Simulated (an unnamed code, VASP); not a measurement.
One calculation of CdS, two programs

The input INCAR:

```
SYSTEM = CdS
PREC = Accurate
ENCUT = 500
EDIFF = 1E-6
ISMEAR = 0
SIGMA = 0.05
LREAL = .False.
LASPH = .True.
NELM = 120
ALGO = Normal
ISIF = 2
LWAVE = .False.
LCHARG = .False.
GGA = PS
NBANDS = 16
GGA_COMPAT = .False.
```

File KPOINTS:

```
regular mesh
0
Gamma
  6 6 6
  0 0 0
```

File POSCAR:

```
CdS
1.0
    0.0000000000      2.9116385292      2.9116385292
    2.9116385292      0.0000000000      2.9116385292
    2.9116385292      2.9116385292      0.0000000000
Cd S
1 1
Direct
    0.0000000000      0.0000000000      0.0000000000
    0.2500000000      0.2500000000      0.2500000000
```

Input for the unnamed code:

```yaml
crystal:
  lattice:
    - [0.0, 2.9116385292, 2.9116385292]
    - [2.9116385292, 0.0, 2.9116385292]
    - [2.9116385292, 2.9116385292, 0.0]
  atoms:
    - { symbol: Cd, position: [0.0, 0.0, 0.0] }
    - { symbol: S, position: [0.25, 0.25, 0.25] }
basis:
  ecutwfc: 420
kpoints:
  mp_grid: { grid: [6, 6, 6] }
hamiltonian:
  xc: pbesol
scf:
  occupations: { method: gaussian, width: 0.05 }
output:
  forces: true
  stress: true
  eigenvalues: true
```

Alike in both runs: task single point; functional PBEsol; k mesh 6 × 6 × 6; occupations gaussian, width 0.05 eV; no spin polarisation.

|  | VASP | unnamed code |
| --- | --- | --- |
| version | VASP 6.6.1 | unnamed code |
| potentials or method | VASP PAW PBE potentials, release 64 (Cd, S) | scalar-relativistic, plane waves, PAW |
| plane-wave cutoff (eV) | 500 | 420 |
| valence electrons in the cell | 18 | 26 |

VASP gave:

```
gap on the k mesh at the Fermi level (eV) : 1.02
least direct gap on the mesh (eV)         : 1.02
pressure (GPa)                            : 0.4
```

What did the unnamed code give for the same quantities?

gap on the k mesh at the Fermi level (eV): 1.01; least direct gap on the mesh (eV): 1.01; pressure (GPa): 0.0.

VASP's potentials were made for PBE, not for PBEsol. VASP's potentials hold 18 valence electrons a cell and the unnamed code's 26, so a difference there can come from the potentials and not from the codes.

Time and hardware:

|  | unnamed code | VASP |
| --- | --- | --- |
| wall time | 2.5 s | not given |
| run on | 1 thread | 1 core |
| processor | not recorded | Intel Xeon 8259CL |
| launch command | `dft run input.yaml --threads 1 --pin off --max-ram 1228MiB --backend cpu --events-out ev --progress --plain --runs-dir out` | `mpirun -np 1 vasp_std > vasp.out` |

Each run was timed once on a shared host, so it is rough. A run may also have computed things that aren't shown. The unnamed code was a development build.
